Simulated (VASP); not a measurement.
# MoSeS in VASP: single point with PBEsol+D3(BJ)

Aim: the single point of MoSeS with PBEsol+D3(BJ).

All numbers are computed with VASP 6.6.1; they aren't measurements. Logs are shortened: lines on timing, memory, paths and dates and some standing lists are left out, and cuts for length are marked.

**1. The cell of the first run**

The cell holds a slab with vacuum, 3 atoms: a = 3.150 Å, b = 3.150 Å, c = 24.540 Å, α = 90.00°, β = 90.00°, γ = 120.00°.

**2. Single point, PBEsol+D3(BJ)**

INCAR

```
SYSTEM = MoSeS
PREC     = Accurate       ! precision mode
ENCUT    = 400            ! plane-wave cutoff, eV
EDIFF    = 1E-6           ! SCF threshold, eV
ISMEAR   = 0              ! smearing method
SIGMA    = 0.04           ! smearing width, eV
LREAL    = .FALSE.        ! projectors in reciprocal space
LASPH    = .TRUE.         ! aspherical terms in the spheres
NELM     = 120            ! most SCF steps
ALGO     = Normal         ! electronic algorithm
ISIF     = 2              ! what is computed and relaxed
LWAVE    = .FALSE.        ! write WAVECAR
LCHARG   = .FALSE.        ! write CHGCAR
LDIPOL   = .TRUE.       
IDIPOL   = 3            
DIPOL    = 0.5 0.5 0.619
GGA      = PS             ! functional
IVDW     = 12             ! dispersion correction
NBANDS   = 20             ! bands
GGA_COMPAT= .FALSE.      
NELMDL   = -8
```

KPOINTS

```
regular mesh
0
G
  12 12 1
  0 0 0
```

POSCAR

```
MoSeS
1.0
    3.1497305577      0.0000000000      0.0000000000
   -1.5748652788      2.7277466780      0.0000000000
    0.0000000000      0.0000000000     24.5400000000
S Mo Se
1 1 1
Direct
    0.0000000000      0.0000000000      0.5535551126
    0.3333333333      0.6666666667      0.6160550580
    0.0000000000      0.0000000000      0.6859140749
```

Potentials or basis: VASP PAW PBE potentials, release 64 (S, Mo_sv, Se).

The run is started by

```console
$ cat potpaw_PBE.64/S/POTCAR potpaw_PBE.64/Mo_sv/POTCAR potpaw_PBE.64/Se/POTCAR > POTCAR
$ mpirun -np 1 vasp_std > vasp.out
```

OUTCAR:

```text
SYSTEM = MoSeS
   PREC = Accurate
   ENCUT = 400
   EDIFF = 1E-6
   ISMEAR = 0
   LREAL = .FALSE.
   LASPH = .TRUE.
   NELM = 120
   ISIF = 2
   GGA = PS
   IVDW = 12
   NELMDL = -8
 IVDW          = 12

 ion  position               nearest neighbor table
   1  0.000  0.000  0.554-   2 2.38   2 2.38   2 2.38
   2  0.333  0.667  0.616-   1 2.38   1 2.38   1 2.38   3 2.50   3 2.50   3 2.50
   3  0.000  0.000  0.686-   2 2.50   2 2.50   2 2.50

  LATTYP: Found a hexagonal cell.
 ALAT       =     3.1497305577
 C/A-ratio  =     7.7911426233

  Lattice vectors:

 A1 = (   3.1497305577,   0.0000000000,   0.0000000000)
 A2 = (  -1.5748652788,   2.7277466780,   0.0000000000)
 A3 = (   0.0000000000,   0.0000000000,  24.5400000000)

Analysis of symmetry for initial positions (statically):
=====================================================================
 Subroutine PRICEL returns:
 Original cell was already a primitive cell.

 Routine SETGRP: Setting up the symmetry group for a
 hexagonal supercell.

 Subroutine GETGRP returns: Found  6 space group operations
 (whereof  6 operations were pure point group operations)
 out of a pool of 24 trial point group operations.

The static configuration has the point symmetry C_3v.

Analysis of symmetry for dynamics (positions and initial velocities):
=====================================================================
 Subroutine PRICEL returns:
 Original cell was already a primitive cell.

 Routine SETGRP: Setting up the symmetry group for a
 hexagonal supercell.

 Subroutine GETGRP returns: Found  6 space group operations
 (whereof  6 operations were pure point group operations)
 out of a pool of 24 trial point group operations.

The dynamic configuration has the point symmetry C_3v.

 Subroutine INISYM returns: Found  6 space group operations
 (whereof  6 operations are pure point group operations),
 and found     1 'primitive' translations

----------------------------------------------------------------------------------------

                                     Primitive cell

  volume of cell :     210.8395

  direct lattice vectors                    reciprocal lattice vectors
     3.149730558  0.000000000  0.000000000     0.317487474  0.183301479  0.000000000
    -1.574865279  2.727746678  0.000000000     0.000000000  0.366602958  0.000000000
     0.000000000  0.000000000 24.540000000     0.000000000  0.000000000  0.040749796

  length of vectors
     3.149730558  3.149730558 24.540000000     0.366602958  0.366602958  0.040749796

  position of ions in fractional coordinates (direct lattice)
     0.000000000  0.000000000  0.553555113
[... 82 lines left out ...]
   POTIM  = 0.5000    time-step for ionic-motion
   TEBEG  =    0.0;   TEEND  =   0.0 temperature during run
   PSTRESS=    0.0 pullay stress
   NELECT =      26.0000    total number of electrons
   NUPDOWN=      -1.0000    fix difference up-down
   EMIN   =  10.00;   EMAX   =-10.00  energy-range for DOS
   EFERMI =   0.00;   METHOD = LEGACY
   ISMEAR =     0;   SIGMA  =   0.04  broadening in eV -4-tet -1-fermi 0-gaus
   EFERMI_NEDOS =   21; number of points for ismear=-14 and -15
   IALGO  =     38    algorithm
   IMIX   =      4    mixing-type and parameters
     AMIX     =   0.40;   BMIX     =  1.00
     AMIX_MAG =   1.60;   BMIX_MAG =  1.00
  volume/ion in A,a.u.               =      70.28       474.27
  Fermi-wavevector in a.u.,A,eV,Ry     =   0.814858  1.539858  9.034181  0.663994
  Thomas-Fermi vector in A             =   1.924841
   LORBIT       =      0    0 simple, 1 ext, 2 COOP (PROOUT), +10 PAW based schemes
   GGA     = PS    functional components
   LHFCALC =     F    Hartree Fock is set to
   AEXX    =    0.0000 exact exchange contribution
   IVDW    =    12    specifies the selected vdW correction
   LEPSILON=     F    determine dielectric tensor
   LRPA    =     F    only Hartree local field effects (RPA)
 non-spin polarized calculation
 Gauss-broadening in eV      SIGMA  =   0.04
  energy-cutoff  :      400.00
  volume of cell :      210.84
 maximum number of plane-waves:      3855
 NGX is ok and might be reduce to    24
   NGX = 11   NGY = 11   NGZ = 81

 dipolmoment           0.000000      0.000000      0.000019 electrons x Angstroem

 number of electron      26.0000001 magnetization

 dipolmoment           0.000000      0.000000     -0.034243 electrons x Angstroem

 Free energy of the ion-electron system (eV)
  ---------------------------------------------------
  ext. energy  EPLUGINS =         0.00000000
  ---------------------------------------------------
  free energy    TOTEN  =       -22.45225314 eV

  energy without entropy =      -22.45225314  energy(sigma->0) =      -22.45225314

 E-fermi :  -2.1954     XC(G=0):  -3.2920

 val. band max:       -2.3920295336   @ k =   0.3333   0.3333   0.0000
 cond. band min:      -0.7057008801   @ k =   0.1667   0.1667   0.0000
 fundamental gap:      1.6863286535
 Fermi energy:        -2.1953995450

 k-point     1 :       0.0000    0.0000    0.0000
  band No.  band energies     occupation
      1     -63.0019      2.00000
      2     -37.2607      2.00000
      3     -36.9514      2.00000
      4     -36.9514      2.00000
      5     -16.9517      2.00000
      6     -15.5702      2.00000
[... 426 lines left out ...]
     19       4.7834      0.00000
     20       7.0853      0.00000

------------------------ aborting loop because EDIFF is reached ----------------------------------------

 vacuum level on the upper side and lower side of the slab       (xc-potential included)        -0.359         0.344

 Edisp (eV)   -0.82439

 E8    (eV) :    -0.5521

  FORCE on cell =-STRESS in cart. coord.  units (eV):
  Direction    XX          YY          ZZ          XY          YZ          ZX
  --------------------------------------------------------------------------------------
  -------------------------------------------------------------------------------------
  Total       0.77264     0.77264     0.17152     0.00000     0.00000    -0.00000
  in kB       5.87134     5.87134     1.30339     0.00000     0.00000    -0.00000
  external pressure =        4.35 kB  Pullay stress =        0.00 kB

 VOLUME and BASIS-vectors are now :
 -----------------------------------------------------------------------------
  energy-cutoff  :      400.00
  volume of cell :      210.84
      direct lattice vectors                 reciprocal lattice vectors
     3.149730558  0.000000000  0.000000000     0.317487474  0.183301479  0.000000000
    -1.574865279  2.727746678  0.000000000     0.000000000  0.366602958  0.000000000
     0.000000000  0.000000000 24.540000000     0.000000000  0.000000000  0.040749796

 POSITION                                       TOTAL-FORCE (eV/Angst)
 -----------------------------------------------------------------------------------
      0.00000      0.00000     13.58424         0.000000     -0.000000     -0.121866
     -0.00000      1.81850     15.11799        -0.000000      0.000000      0.061491
      0.00000      0.00000     16.83233         0.000000     -0.000000      0.060374
 -----------------------------------------------------------------------------------
    total drift:                                0.000000     -0.000000     -0.000125

  FREE ENERGIE OF THE ION-ELECTRON SYSTEM (eV)
  ---------------------------------------------------
  free  energy   TOTEN  =       -23.2766396727 eV

  energy  without entropy=      -23.2766396727  energy(sigma->0) =      -23.27663967

 vacuum level on the upper side and lower side of the slab         2.850         3.571
```

OSZICAR:

```text
N       E                     dE             d eps       ncg     rms          rms(c)
DAV:   1     0.126578650354E+03    0.12658E+03   -0.12106E+04  1056   0.822E+02
DAV:   2    -0.145169010029E+02   -0.14110E+03   -0.13745E+03  1080   0.199E+02
DAV:   3    -0.235740294046E+02   -0.90571E+01   -0.89906E+01  1016   0.465E+01
[... 17 lines left out ...]
DAV:  21    -0.224521897721E+02   -0.19174E-04   -0.27955E-07   784   0.268E-03    0.241E-03
DAV:  22    -0.224522344008E+02   -0.44629E-04   -0.20366E-06   816   0.454E-03    0.162E-03
DAV:  23    -0.224522415187E+02   -0.71179E-05   -0.97979E-08   724   0.119E-03    0.159E-03
DAV:  24    -0.224522523546E+02   -0.10836E-04   -0.43749E-07   688   0.170E-03    0.492E-04
DAV:  25    -0.224522531384E+02   -0.78382E-06   -0.15105E-08   608   0.426E-04
   1 F= -.23276640E+02 E0= -.23276640E+02  d E =-.100370E-13
```

It took 1.7 min on 1 thread of Intel Xeon Platinum 8488C (Sapphire Rapids), shared host; peak memory 0.3 GiB.

What came out:

| Item | Value |
| --- | --- |
| Free energy | -23.2766 eV |
| Largest force | 0.122 eV/Å |
| Band gap on the k mesh | 1.69 eV (least direct gap 1.90 eV) |
| Dispersion energy per atom | -0.275 eV |

Forces in eV/Å, atoms in the order of the input:
```
S    0.000  0.000 -0.122
Mo   0.000  0.000  0.061
Se   0.000  0.000  0.060
```

Caveat: the PAW data sets were made with another functional, which shifts forces and pressure a little.
